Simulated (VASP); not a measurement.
# Rb2SnTe4I (P1) in VASP: single point with revPBE

Aim: the single point of Rb2SnTe4I with revPBE.

Everything below comes from runs of VASP 6.6.1. Logs are shortened: lines on timing, memory, paths and dates and some standing lists are left out, and cuts for length are marked.

### 1 The cell of the first run

The typed cell holds 8 atoms: a = 7.263 Å, b = 7.701 Å, c = 7.508 Å, α = 109.71°, β = 103.45°, γ = 119.19°.

### 2 Single point, revPBE

Contents of INCAR:

```
PREC     = Accurate       # precision mode
ENCUT    = 500            # plane-wave cutoff, eV
EDIFF    = 1E-6           # SCF threshold, eV
ISMEAR   = 0              # smearing method
SIGMA    = 0.0112         # smearing width, eV
LREAL    = False          # projectors in reciprocal space
LASPH    = True           # aspherical terms in the spheres
NELM     = 120            # most SCF steps
ALGO     = Normal         # electronic algorithm
ISIF     = 2              # what is computed and relaxed
LWAVE    = False          # write WAVECAR
LCHARG   = False          # write CHGCAR
GGA      = RE             # functional
NBANDS   = 42             # bands
GGA_COMPAT= False
```

Contents of KPOINTS:

```
Automatic mesh
0
Gamma
  3 3 3
  0 0.5 0
```

Contents of POSCAR:

```
Rb2SnTe4I
1.0
   -4.4699240000      4.4716850000      3.5740230000
    4.4575980000     -4.8411850000      3.9998330000
    4.2969760000      4.6682370000     -4.0145280000
I Te Sn Rb
1 4 1 2
Direct
    0.0338510000      0.0160760000      0.0128450000
    0.4332280000      0.4318760000      0.3405120000
    0.5636900000      0.9071600000      0.9891960000
    0.0828890000      0.0860920000      0.6629250000
    0.9037010000      0.5524810000      0.9938710000
    0.5058410000      0.5024660000      0.9934160000
    0.0002340000      0.5004770000      0.5050010000
    0.4836820000      0.9800680000      0.4882930000
```

Potentials or basis: VASP PAW PBE potentials, release 64 (I, Te, Sn_d, Rb_sv).

Started as:

```console
$ cat potpaw_PBE.64/I/POTCAR potpaw_PBE.64/Te/POTCAR potpaw_PBE.64/Sn_d/POTCAR potpaw_PBE.64/Rb_sv/POTCAR > POTCAR
$ mpirun -np 1 vasp_std > vasp.out
```

OUTCAR:

```text
PREC = Accurate
   ENCUT = 500
   EDIFF = 1E-6
   ISMEAR = 0
   LREAL = False
   LASPH = True
   NELM = 120
   ISIF = 2
   GGA = RE

 ion  position               nearest neighbor table
   1  0.034  0.016  0.013-   2 2.65   4 2.92   3 3.04   5 3.16   7 4.33   8 4.43   7 4.43
   2  0.433  0.432  0.341-   1 2.65   6 2.95   7 3.72   8 3.79   7 3.83   8 4.14
   3  0.564  0.907  0.989-   6 2.95   1 3.04   7 3.56   7 3.76   8 3.82   8 3.94
   4  0.083  0.086  0.663-   6 2.71   1 2.92   8 3.77   8 3.81   7 3.94   7 4.01
   5  0.904  0.552  0.994-   6 2.72   1 3.16   8 3.65   8 3.65   7 3.82   7 3.93
   6  0.506  0.502  0.993-   4 2.71   5 2.72   2 2.95   3 2.95   8 4.36   8 4.40   7 4.54   7 4.62

   7  0.000  0.500  0.505-   3 3.56   2 3.72   8 3.72   3 3.76   5 3.82   2 3.83   8 3.86   5 3.93
                             4 3.94   4 4.01   1 4.33   1 4.43   6 4.54   6 4.62
   8  0.484  0.980  0.488-   5 3.65   5 3.65   7 3.72   4 3.77   2 3.79   4 3.81   3 3.82   7 3.86
                             3 3.94   2 4.14   6 4.36   6 4.40   1 4.43

  LATTYP: Found a triclinic cell.
 ALAT       =     7.2629076622
 B/A-ratio  =     1.2056183114
 C/A-ratio  =     1.0440548432
 COS(alpha) =     0.0023389665
 COS(beta)  =     0.4625063898
 COS(gamma) =     0.6283110616

  Lattice vectors:

 A1 = (  -4.4699240000,   4.4716850000,   3.5740230000)
 A2 = (  -8.7545740000,   0.1729480000,   0.0146950000)
 A3 = (  -0.0123260000,  -0.3695000000,   7.5738560000)

Analysis of symmetry for initial positions (statically):
=====================================================================
 Subroutine PRICEL returns:
 Original cell was already a primitive cell.

 Routine SETGRP: Setting up the symmetry group for a
 triclinic supercell.

 Subroutine GETGRP returns: Found  1 space group operations
 (whereof  1 operations were pure point group operations)
 out of a pool of  2 trial point group operations.

The static configuration has the point symmetry C_1 .

Analysis of symmetry for dynamics (positions and initial velocities):
=====================================================================
 Subroutine PRICEL returns:
 Original cell was already a primitive cell.

 Routine SETGRP: Setting up the symmetry group for a
 triclinic supercell.

 Subroutine GETGRP returns: Found  1 space group operations
 (whereof  1 operations were pure point group operations)
 out of a pool of  2 trial point group operations.

The dynamic configuration has the point symmetry C_1 .

 Subroutine INISYM returns: Found  1 space group operations
 (whereof  1 operations are pure point group operations),
 and found     1 'primitive' translations

----------------------------------------------------------------------------------------

                                     Primitive cell

  volume of cell :     302.1878

  direct lattice vectors                    reciprocal lattice vectors
    -4.469924000  4.471685000  3.574023000     0.002524603  0.116094495  0.137701065
     4.457598000 -4.841185000  3.999833000     0.114617773  0.008561378  0.132637352
     4.296976000  4.668237000 -4.014528000     0.116445805  0.111885751  0.005647994

  length of vectors
     7.262907662  7.701033448  7.508187164     0.180127423  0.175508400  0.161585725

  position of ions in fractional coordinates (direct lattice)
     0.033851000  0.016076000  0.012845000
     0.433228000  0.431876000  0.340512000
     0.563690000  0.907160000  0.989196000
     0.082889000  0.086092000  0.662925000
     0.903701000  0.552481000  0.993871000
     0.505841000  0.502466000  0.993416000
     0.000234000  0.500477000  0.505001000
     0.483682000  0.980068000  0.488293000

  ion indices of the primitive-cell ions
   primitive index   ion index
                 1           1
                 2           2
                 3           3
                 4           4
                 5           5
                 6           6
                 7           7
                 8           8

----------------------------------------------------------------------------------------

 KPOINTS: Automatic mesh

Automatic generation of k-mesh.
 Grid dimensions read from file:
 generate k-points for:    3    3    3

 Generating k-lattice:

  Cartesian coordinates                     Fractional coordinates (reciprocal lattice)
     0.000841534  0.038698165  0.045900355     0.333333333  0.000000000  0.000000000
     0.038205924  0.002853793  0.044212451    -0.000000000  0.333333333  0.000000000
     0.038815268  0.037295250  0.001882665    -0.000000000 -0.000000000  0.333333333

  Length of vectors
     0.060042474  0.058502800  0.053861908

  Shift w.r.t. Gamma in fractional coordinates (k-lattice)
     0.000000000  0.500000000  0.000000000

 Subroutine IBZKPT returns following result:
 ===========================================

 Found     14 irreducible k-points:

 Following reciprocal coordinates:
            Coordinates               Weight
 -0.000000  0.166667  0.000000      2.000000
  0.333333  0.166667  0.000000      2.000000
 -0.333333  0.166667 -0.000000      2.000000
  0.000000  0.500000  0.000000      1.000000
  0.333333  0.500000  0.000000      2.000000
 -0.000000  0.166667  0.333333      2.000000
  0.333333  0.166667  0.333333      2.000000
 -0.333333  0.166667  0.333333      2.000000
 -0.000000  0.500000  0.333333      2.000000
  0.333333  0.500000  0.333333      2.000000
 -0.333333  0.500000  0.333333      2.000000
 -0.000000 -0.166667  0.333333      2.000000
  0.333333 -0.166667  0.333333      2.000000
 -0.333333 -0.166667  0.333333      2.000000
   k-points           NKPTS =     14   k-points in BZ     NKDIM =     14   number of bands    NBANDS=     42
   number of dos      NEDOS =    301   number of ions     NIONS =      8
   total plane-waves  NPLWV = 169344
   dimension x,y,z NGX =    54 NGY =   56 NGZ =   56
   dimension x,y,z NGXF=   108 NGYF=  112 NGZF=  112
   ions per type =               1   4   1   2
   NGX,Y,Z   is equivalent  to a cutoff of  12.36, 12.09, 12.40 a.u.
   NGXF,Y,Z  is equivalent  to a cutoff of  24.72, 24.18, 24.80 a.u.
 SYSTEM =  unknown system
   PREC   = accura    normal or accurate (medium, high low for compatibility)
   ISTART =      0    job   : 0-new  1-cont  2-samecut
   ICHARG =      2    charge: 1-file 2-atom 10-const
   ISPIN  =      1    spin polarized calculation?
   LNONCOLLINEAR =      F non collinear calculations
   LSORBIT =      F    spin-orbit coupling
   LASPH  =      T    aspherical Exc in radial PAW
   ENCUT  =  500.0 eV  36.75 Ry    6.06 a.u.  13.24 14.04 13.69*2*pi/ulx,y,z
   NELM   =    120;   NELMIN=  2; NELMDL= -5     # of ELM steps
   EDIFF  = 0.1E-05   stopping-criterion for ELM
   LREAL  =      F    real-space projection
[... 7 lines left out ...]
   TEBEG  =    0.0;   TEEND  =   0.0 temperature during run
   PSTRESS=    0.0 pullay stress
   NELECT =      63.0000    total number of electrons
   NUPDOWN=      -1.0000    fix difference up-down
   EMIN   =  10.00;   EMAX   =-10.00  energy-range for DOS
   EFERMI =   0.00;   METHOD = LEGACY
   ISMEAR =     0;   SIGMA  =   0.01  broadening in eV -4-tet -1-fermi 0-gaus
   EFERMI_NEDOS =   21; number of points for ismear=-14 and -15
   IALGO  =     38    algorithm
   IMIX   =      4    mixing-type and parameters
     AMIX     =   0.40;   BMIX     =  1.00
     AMIX_MAG =   1.60;   BMIX_MAG =  1.00
  volume/ion in A,a.u.               =      37.77       254.91
  Fermi-wavevector in a.u.,A,eV,Ry     =   0.970725  1.834404 12.820855  0.942306
  Thomas-Fermi vector in A             =   2.100883
   LORBIT       =      0    0 simple, 1 ext, 2 COOP (PROOUT), +10 PAW based schemes
   GGA     = RE    functional components
   LHFCALC =     F    Hartree Fock is set to
   AEXX    =    0.0000 exact exchange contribution
   IVDW    =     0    specifies the selected vdW correction
   LEPSILON=     F    determine dielectric tensor
   LRPA    =     F    only Hartree local field effects (RPA)
 non-spin polarized calculation
 Gauss-broadening in eV      SIGMA  =   0.01
  energy-cutoff  :      500.00
  volume of cell :      302.19
 maximum number of plane-waves:      7690
 NGX is ok and might be reduce to    54

 number of electron      63.0000000 magnetization

 Free energy of the ion-electron system (eV)
  ---------------------------------------------------
  ext. energy  EPLUGINS =         0.00000000
  ---------------------------------------------------
  free energy    TOTEN  =       -19.20350036 eV

  energy without entropy =      -19.20269655  energy(sigma->0) =      -19.20309846

 E-fermi :   4.1601     XC(G=0):  -8.2132

 val. band max:        4.1538444155   @ k =  -0.0000   0.1667   0.0000
 cond. band min:       4.1731076780   @ k =  -0.0000   0.1667   0.3333
 fundamental gap:      0.0192632625
 Fermi energy:         4.1601166144

 k-point     1 :      -0.0000    0.1667    0.0000
  band No.  band energies     occupation
      1     -23.2370      2.00000
      2     -23.1914      2.00000
      3     -17.8058      2.00000
      4     -17.7864      2.00000
      5     -17.7643      2.00000
      6     -17.7508      2.00000
[... 34 lines left out ...]
     41       8.5336      0.00000
     42       8.7737      0.00000

 k-point     2 :       0.3333    0.1667    0.0000
  band No.  band energies     occupation
      1     -23.2229      2.00000
      2     -23.2056      2.00000
      3     -17.8057      2.00000
      4     -17.7863      2.00000
      5     -17.7643      2.00000
      6     -17.7508      2.00000
[... 34 lines left out ...]
     41       8.7224      0.00000
     42       8.9360      0.00000

 k-point     3 :      -0.3333    0.1667   -0.0000
  band No.  band energies     occupation
      1     -23.2370      2.00000
      2     -23.1914      2.00000
      3     -17.8058      2.00000
      4     -17.7863      2.00000
      5     -17.7643      2.00000
      6     -17.7508      2.00000
[... 34 lines left out ...]
     41       8.6301      0.00000
     42       8.9454      0.00000

 k-point     4 :       0.0000    0.5000    0.0000
  band No.  band energies     occupation
      1     -23.2229      2.00000
      2     -23.2056      2.00000
      3     -17.8057      2.00000
      4     -17.7864      2.00000
      5     -17.7643      2.00000
      6     -17.7508      2.00000
[... 394 lines left out ...]
     41       8.5320      0.00000
     42       8.8801      0.00000

 k-point    13 :       0.3333   -0.1667    0.3333
  band No.  band energies     occupation
      1     -23.2368      2.00000
      2     -23.1915      2.00000
      3     -17.8057      2.00000
      4     -17.7863      2.00000
      5     -17.7643      2.00000
      6     -17.7508      2.00000
[... 34 lines left out ...]
     41       8.7811      0.00000
     42       9.0106      0.00000

 k-point    14 :      -0.3333   -0.1667    0.3333
  band No.  band energies     occupation
      1     -23.2229      2.00000
      2     -23.2056      2.00000
      3     -17.8058      2.00000
      4     -17.7863      2.00000
      5     -17.7643      2.00000
      6     -17.7508      2.00000
[... 34 lines left out ...]
     41       8.7178      0.00000
     42       8.9710      0.00000

------------------------ aborting loop because EDIFF is reached ----------------------------------------

  FORCE on cell =-STRESS in cart. coord.  units (eV):
  Direction    XX          YY          ZZ          XY          YZ          ZX
  --------------------------------------------------------------------------------------
  -------------------------------------------------------------------------------------
  Total        7.2504631      7.5457832     13.5317481      1.7574397      2.2249004      0.7857941
  in kB       38.4414200     40.0071857     71.7443298      9.3178155     11.7962575      4.1662225
  external PRESSURE =      50.0643119 kB  Pullay stress =       0.0000000 kB

 VOLUME and BASIS-vectors are now :
 -----------------------------------------------------------------------------
  energy-cutoff  :      500.00
  volume of cell :      302.19
      direct lattice vectors                 reciprocal lattice vectors
    -4.469924000  4.471685000  3.574023000     0.002524603  0.116094495  0.137701065
     4.457598000 -4.841185000  3.999833000     0.114617773  0.008561378  0.132637352
     4.296976000  4.668237000 -4.014528000     0.116445805  0.111885751  0.005647994

 POSITION                                       TOTAL-FORCE (eV/Angst)
 -----------------------------------------------------------------------------------
     -0.02446      0.13351      0.13372        -0.234848      0.511924     -0.565817
      1.45181      1.43606      1.90880         1.211846      1.023065      1.205097
      5.77465      2.74672      1.67197         0.425688     -0.396791     -1.098434
      2.86183      3.04856     -2.02073        -1.396143     -1.683947      0.495460
      2.69390      6.00603      1.44976        -0.805467      0.712751     -0.632669
      4.24741      4.46693     -0.17043         0.833351     -0.080418      0.585862
      4.39986     -0.06439     -0.02468        -0.085854     -0.057617     -0.093650
      4.30491     -0.30235      3.68853         0.051427     -0.028966      0.104151
 -----------------------------------------------------------------------------------
    total drift:                                0.000097     -0.000061     -0.000040

  FREE ENERGIE OF THE ION-ELECTRON SYSTEM (eV)
  ---------------------------------------------------
  free  energy   TOTEN  =       -19.2035003619 eV

  energy  without entropy=      -19.2026965520  energy(sigma->0) =      -19.20309846
```

It took 4.4 min on 1 thread of Intel Xeon (Emerald Rapids), shared host; peak memory 0.52 GiB.

Results:

```yaml
Free_energy: -19.2035 eV
Pressure: 5.0 GPa
Largest_force: 2.243 eV/Å
Band_gap_on_the_k_mesh: zero (an odd number of electrons rules out a gap without spin polarisation)
```

Forces on the atoms (eV/Å):
```
I   -0.235  0.512 -0.566
Te   1.212  1.023  1.205
Te   0.426 -0.397 -1.098
Te  -1.396 -1.684  0.495
Te  -0.805  0.713 -0.633
Sn   0.833 -0.080  0.586
Rb  -0.086 -0.058 -0.094
Rb   0.051 -0.029  0.104
```

Stress tensor (GPa, compression positive):
```
3.84 0.93 0.42
0.93 4.00 1.18
0.42 1.18 7.17
```

Levels at points of the mesh, in eV from the Fermi level:
```tsv
k point	band 27	band 28	band 29	band 30	band 31	band 32	band 33	band 34	band 35	band 36
(0.00, 0.50, 0.00)	-1.94	-1.66	-1.61	-1.28	-0.53	0.07	0.34	1.45	2.33	2.58
```

Caveat: the cell stands under pressure; the PAW data sets were made with another functional, which shifts forces and pressure a little; spin-orbit coupling is left out, which moves the levels of the heavy elements; an odd number of electrons without spin polarisation forces a metal; a magnetic or distorted state may lie lower.
